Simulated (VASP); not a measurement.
# SnO2 (P4_2/mnm) in VASP: single point with PBE

Aim: the single point of SnO2 with PBE.

All numbers are computed with VASP 6.6.1; they aren't measurements. Logs are shortened: lines on timing, memory, paths and dates and some standing lists are left out, and cuts for length are marked.

**1. The cell of the first run**

The structure is tetragonal, space group P4_2/mnm (No. 136). The conventional cell has a = 4.827 Å, b = 4.827 Å, c = 3.238 Å, α = 90.00°, β = 90.00°, γ = 90.00°. Sn (site symmetry mmm) has 6 O at 2.09 Å within 2.8 Å. Within 2.8 Å of O (site symmetry m2m) lie 3 Sn at 2.09 Å and 1 O at 2.64 Å.

**2. Single point, PBE**

INCAR

```
PREC = Accurate
ENCUT = 600
EDIFF = 1E-6
ISMEAR = 0
SIGMA = 0.02
LREAL = False
LASPH = True
NELM = 120
ALGO = Normal
ISIF = 2
LWAVE = False
LCHARG = False
GGA = PE
NBANDS = 35
GGA_COMPAT = False
```

KPOINTS

```
regular mesh
0
Gamma
  6 6 8
```

POSCAR

```
SnO2
1.0
    4.8274536248      0.0000000000      0.0000000000
    0.0000000000      4.8274536248      0.0000000000
    0.0000000000      0.0000000000      3.2379290848
Sn O
2 4
Direct
    0.0000000000      0.0000000000      0.0000000000
    0.5000000000      0.5000000000      0.5000000000
    0.3065971727      0.3065971727      0.0000000000
    0.6934028273      0.6934028273      0.0000000000
    0.1934028273      0.8065971727      0.5000000000
    0.8065971727      0.1934028273      0.5000000000
```

Potentials or basis: VASP PAW PBE potentials, release 64 (Sn_d, O).

Run with:

```console
$ cat potpaw_PBE.64/Sn_d/POTCAR potpaw_PBE.64/O/POTCAR > POTCAR
$ mpirun -np 1 vasp_std > vasp.out
```

OUTCAR:

```text
PREC = Accurate
   ENCUT = 600
   EDIFF = 1E-6
   ISMEAR = 0
   LREAL = False
   LASPH = True
   NELM = 120
   ISIF = 2
   GGA = PE

 ion  position               nearest neighbor table
   1  0.000  0.000  0.000-   5 2.09   6 2.09   5 2.09   6 2.09   3 2.09   4 2.09
   2  0.500  0.500  0.500-   3 2.09   4 2.09   3 2.09   4 2.09   5 2.09   6 2.09
   3  0.307  0.307  0.000-   2 2.09   2 2.09   1 2.09
   4  0.693  0.693  0.000-   2 2.09   2 2.09   1 2.09
   5  0.193  0.807  0.500-   1 2.09   1 2.09   2 2.09
   6  0.807  0.193  0.500-   1 2.09   1 2.09   2 2.09

  LATTYP: Found a simple tetragonal cell.
 ALAT       =     4.8274536248
 C/A-ratio  =     0.6707323025

  Lattice vectors:

 A1 = (   4.8274536248,   0.0000000000,   0.0000000000)
 A2 = (   0.0000000000,   4.8274536248,   0.0000000000)
 A3 = (   0.0000000000,   0.0000000000,   3.2379290848)

Analysis of symmetry for initial positions (statically):
=====================================================================
 Subroutine PRICEL returns:
 Original cell was already a primitive cell.

 Routine SETGRP: Setting up the symmetry group for a
 simple tetragonal supercell.

 Subroutine GETGRP returns: Found 16 space group operations
 (whereof  8 operations were pure point group operations)
 out of a pool of 16 trial point group operations.

The static configuration has the point symmetry D_2h.
 The point group associated with its full space group is D_4h.

Analysis of symmetry for dynamics (positions and initial velocities):
=====================================================================
 Subroutine PRICEL returns:
 Original cell was already a primitive cell.

 Routine SETGRP: Setting up the symmetry group for a
 simple tetragonal supercell.

 Subroutine GETGRP returns: Found 16 space group operations
 (whereof  8 operations were pure point group operations)
 out of a pool of 16 trial point group operations.

The dynamic configuration has the point symmetry D_2h.
 The point group associated with its full space group is D_4h.

 Subroutine INISYM returns: Found 16 space group operations
 (whereof  8 operations are pure point group operations),
 and found     1 'primitive' translations

----------------------------------------------------------------------------------------

                                     Primitive cell

  volume of cell :      75.4577

  direct lattice vectors                    reciprocal lattice vectors
     4.827453625  0.000000000  0.000000000     0.207148546  0.000000000  0.000000000
     0.000000000  4.827453625  0.000000000     0.000000000  0.207148546  0.000000000
     0.000000000  0.000000000  3.237929085     0.000000000  0.000000000  0.308839377

  length of vectors
     4.827453625  4.827453625  3.237929085     0.207148546  0.207148546  0.308839377

  position of ions in fractional coordinates (direct lattice)
     0.000000000  0.000000000  0.000000000
     0.500000000  0.500000000  0.500000000
     0.306597173  0.306597173  0.000000000
     0.693402827  0.693402827  0.000000000
     0.193402827  0.806597173  0.500000000
     0.806597173  0.193402827  0.500000000

  ion indices of the primitive-cell ions
   primitive index   ion index
                 1           1
                 2           2
                 3           3
                 4           4
                 5           5
                 6           6

----------------------------------------------------------------------------------------

 KPOINTS: regular mesh

Automatic generation of k-mesh.
 Grid dimensions read from file:
 generate k-points for:    6    6    8

 Generating k-lattice:

  Cartesian coordinates                     Fractional coordinates (reciprocal lattice)
     0.034524758  0.000000000  0.000000000     0.166666667  0.000000000  0.000000000
     0.000000000  0.034524758  0.000000000     0.000000000  0.166666667  0.000000000
     0.000000000  0.000000000  0.038604922     0.000000000  0.000000000  0.125000000

  Length of vectors
     0.034524758  0.034524758  0.038604922

  Shift w.r.t. Gamma in fractional coordinates (k-lattice)
     0.000000000  0.000000000  0.000000000

 Subroutine IBZKPT returns following result:
 ===========================================

 Found     50 irreducible k-points:

 Following reciprocal coordinates:
            Coordinates               Weight
  0.000000  0.000000  0.000000      1.000000
  0.166667  0.000000  0.000000      4.000000
  0.333333  0.000000  0.000000      4.000000
  0.500000  0.000000  0.000000      2.000000
  0.166667  0.166667  0.000000      4.000000
  0.333333  0.166667  0.000000      8.000000
[... 16 lines left out ...]
  0.333333  0.000000  0.250000      8.000000
  0.500000  0.000000  0.250000      4.000000
 [... further k-points ...]
   k-points           NKPTS =     50   k-points in BZ     NKDIM =     50   number of bands    NBANDS=     35
   number of dos      NEDOS =    301   number of ions     NIONS =      6
   total plane-waves  NPLWV =  44800
   dimension x,y,z NGX =    40 NGY =   40 NGZ =   28
   dimension x,y,z NGXF=    80 NGYF=   80 NGZF=   56
   ions per type =               2   4
   NGX,Y,Z   is equivalent  to a cutoff of  13.78, 13.78, 14.38 a.u.
   NGXF,Y,Z  is equivalent  to a cutoff of  27.55, 27.55, 28.75 a.u.
 SYSTEM =  unknown system
   PREC   = accura    normal or accurate (medium, high low for compatibility)
   ISTART =      0    job   : 0-new  1-cont  2-samecut
   ICHARG =      2    charge: 1-file 2-atom 10-const
   ISPIN  =      1    spin polarized calculation?
   LNONCOLLINEAR =      F non collinear calculations
   LSORBIT =      F    spin-orbit coupling
   LASPH  =      T    aspherical Exc in radial PAW
   ENCUT  =  600.0 eV  44.10 Ry    6.64 a.u.   9.64  9.64  6.47*2*pi/ulx,y,z
   NELM   =    120;   NELMIN=  2; NELMDL= -5     # of ELM steps
   EDIFF  = 0.1E-05   stopping-criterion for ELM
   LREAL  =      F    real-space projection
   EDIFFG = 0.1E-04   stopping-criterion for IOM
   NSW    =      0    number of steps for IOM
   IBRION =     -1    ionic relax: 0-MD 1-quasi-New 2-CG
   NFREE  =      0    steps in history (QN), initial steepest desc. (CG)
   ISIF   =      2    stress and relaxation
   ISYM   =      2    0-nonsym 1-usesym 2-fastsym
   POTIM  = 0.5000    time-step for ionic-motion
   TEBEG  =    0.0;   TEEND  =   0.0 temperature during run
   PSTRESS=    0.0 pullay stress
   NELECT =      52.0000    total number of electrons
   NUPDOWN=      -1.0000    fix difference up-down
   EMIN   =  10.00;   EMAX   =-10.00  energy-range for DOS
   EFERMI =   0.00;   METHOD = LEGACY
   ISMEAR =     0;   SIGMA  =   0.02  broadening in eV -4-tet -1-fermi 0-gaus
   EFERMI_NEDOS =   21; number of points for ismear=-14 and -15
   IALGO  =     38    algorithm
   IMIX   =      4    mixing-type and parameters
     AMIX     =   0.40;   BMIX     =  1.00
     AMIX_MAG =   1.60;   BMIX_MAG =  1.00
  volume/ion in A,a.u.               =      12.58        84.87
  Fermi-wavevector in a.u.,A,eV,Ry     =   1.446022  2.732584 28.449487  2.090978
  Thomas-Fermi vector in A             =   2.564137
   LORBIT       =      0    0 simple, 1 ext, 2 COOP (PROOUT), +10 PAW based schemes
   GGA     = PE    functional components
   LHFCALC =     F    Hartree Fock is set to
   AEXX    =    0.0000 exact exchange contribution
   IVDW    =     0    specifies the selected vdW correction
   LEPSILON=     F    determine dielectric tensor
   LRPA    =     F    only Hartree local field effects (RPA)
 non-spin polarized calculation
 Gauss-broadening in eV      SIGMA  =   0.02
  energy-cutoff  :      600.00
  volume of cell :       75.46
 maximum number of plane-waves:      2557
 NGX is ok and might be reduce to    40
   NGX = 19   NGY = 19   NGZ = 13

 number of electron      52.0000001 magnetization

 Free energy of the ion-electron system (eV)
  ---------------------------------------------------
  ext. energy  EPLUGINS =         0.00000000
  ---------------------------------------------------
  free energy    TOTEN  =       -37.32022523 eV

  energy without entropy =      -37.32022523  energy(sigma->0) =      -37.32022523

 E-fermi :   5.6692     XC(G=0): -10.9760

 val. band max:        5.5300262755   @ k =   0.0000   0.0000   0.0000
 cond. band min:       6.2007098038   @ k =   0.0000   0.0000   0.0000
 fundamental gap:      0.6706835283
 Fermi energy:         5.6691711279

 k-point     1 :       0.0000    0.0000    0.0000
  band No.  band energies     occupation
      1     -15.5047      2.00000
      2     -14.8404      2.00000
      3     -14.6468      2.00000
      4     -14.6194      2.00000
      5     -14.6194      2.00000
      6     -14.5536      2.00000
[... 27 lines left out ...]
     34      17.0115      0.00000
     35      17.7681      0.00000

 k-point     2 :       0.1667    0.0000    0.0000
  band No.  band energies     occupation
      1     -15.4672      2.00000
      2     -14.8823      2.00000
      3     -14.6460      2.00000
      4     -14.6180      2.00000
      5     -14.6179      2.00000
      6     -14.5821      2.00000
[... 27 lines left out ...]
     34      17.1139      0.00000
     35      17.7868      0.00000

 k-point     3 :       0.3333    0.0000    0.0000
  band No.  band energies     occupation
      1     -15.3592      2.00000
      2     -15.0153      2.00000
      3     -14.6433      2.00000
      4     -14.6201      2.00000
      5     -14.6149      2.00000
      6     -14.6148      2.00000
[... 27 lines left out ...]
     34      17.4768      0.00000
     35      17.7686      0.00000

 k-point     4 :       0.5000    0.0000    0.0000
  band No.  band energies     occupation
      1     -15.1963      2.00000
      2     -15.1963      2.00000
      3     -14.6369      2.00000
      4     -14.6369      2.00000
      5     -14.6133      2.00000
      6     -14.6133      2.00000
[... 27 lines left out ...]
     34      17.5830      0.00000
     35      17.7268      0.00000

 k-point     5 :       0.1667    0.1667    0.0000
  band No.  band energies     occupation
      1     -15.4377      2.00000
      2     -14.9282      2.00000
      3     -14.6445      2.00000
      4     -14.6199      2.00000
      5     -14.6146      2.00000
      6     -14.5982      2.00000
[... 638 lines left out ...]
 k-point    22 :       0.1667    0.0000    0.2500
  band No.  band energies     occupation
      1     -15.2730      2.00000
      2     -15.0458      2.00000
      3     -14.9540      2.00000
      4     -14.6553      2.00000
      5     -14.5570      2.00000
      6     -14.5502      2.00000
[... 27 lines left out ...]
     34      17.1681      0.00000
     35      17.6056      0.00000

 k-point    23 :       0.3333    0.0000    0.2500
  band No.  band energies     occupation
      1     -15.2637      2.00000
      2     -15.1419      2.00000
      3     -14.8610      2.00000
      4     -14.6788      2.00000
      5     -14.5538      2.00000
      6     -14.5470      2.00000
[... 27 lines left out ...]
     34      17.4093      0.00000
     35      17.7551      0.00000

 k-point    24 :       0.5000    0.0000    0.2500
  band No.  band energies     occupation
      1     -15.2209      2.00000
      2     -15.2209      2.00000
      3     -14.7563      2.00000
      4     -14.7563      2.00000
      5     -14.5495      2.00000
      6     -14.5495      2.00000
[... 27 lines left out ...]
     34      17.5159      0.00000
     35      17.8005      0.00000

 [... further k-points ...]
[... 5 lines left out ...]
  --------------------------------------------------------------------------------------
  -------------------------------------------------------------------------------------
  Total        0.1661934      0.1661934      0.3049412      0.0000000      0.0000000      0.0000000
  in kB        3.5287483      3.5287483      6.4747527      0.0000000      0.0000000      0.0000000
  external PRESSURE =       4.5107498 kB  Pullay stress =       0.0000000 kB

 VOLUME and BASIS-vectors are now :
 -----------------------------------------------------------------------------
  energy-cutoff  :      600.00
  volume of cell :       75.46
      direct lattice vectors                 reciprocal lattice vectors
     4.827453625  0.000000000  0.000000000     0.207148546  0.000000000  0.000000000
     0.000000000  4.827453625  0.000000000     0.000000000  0.207148546  0.000000000
     0.000000000  0.000000000  3.237929085     0.000000000  0.000000000  0.308839377

 POSITION                                       TOTAL-FORCE (eV/Angst)
 -----------------------------------------------------------------------------------
      0.00000      0.00000      0.00000        -0.000000      0.000000     -0.000000
      2.41373      2.41373      1.61896        -0.000000      0.000000     -0.000000
      1.48008      1.48008      0.00000        -0.013499     -0.013499     -0.000000
      3.34737      3.34737      0.00000         0.013499      0.013499      0.000000
      0.93364      3.89381      1.61896         0.013499     -0.013499     -0.000000
      3.89381      0.93364      1.61896        -0.013499      0.013499      0.000000
 -----------------------------------------------------------------------------------
    total drift:                               -0.000000      0.000000     -0.000000

  FREE ENERGIE OF THE ION-ELECTRON SYSTEM (eV)
  ---------------------------------------------------
  free  energy   TOTEN  =       -37.3202252337 eV

  energy  without entropy=      -37.3202252337  energy(sigma->0) =      -37.32022523
```

Run time: 3.3 min. Hardware: 1 thread of Intel Xeon (Emerald Rapids), shared host; peak memory 0.28 GiB.

What came out:

| Quantity | Value |
| --- | --- |
| Free energy | -37.3202 eV |
| Pressure | 0.5 GPa |
| Largest force | 0.019 eV/Å |
| Band gap on the k mesh | 0.67 eV |

Forces on the atoms (eV/Å):
```
Sn   0.000  0.000  0.000
Sn   0.000  0.000  0.000
O   -0.013 -0.013  0.000
O    0.013  0.013  0.000
O    0.013 -0.013  0.000
O   -0.013  0.013  0.000
```

Caveat: semilocal functionals underestimate gaps, and a narrow one can read as zero; spin-orbit coupling is left out, which moves the levels of the heavy elements.
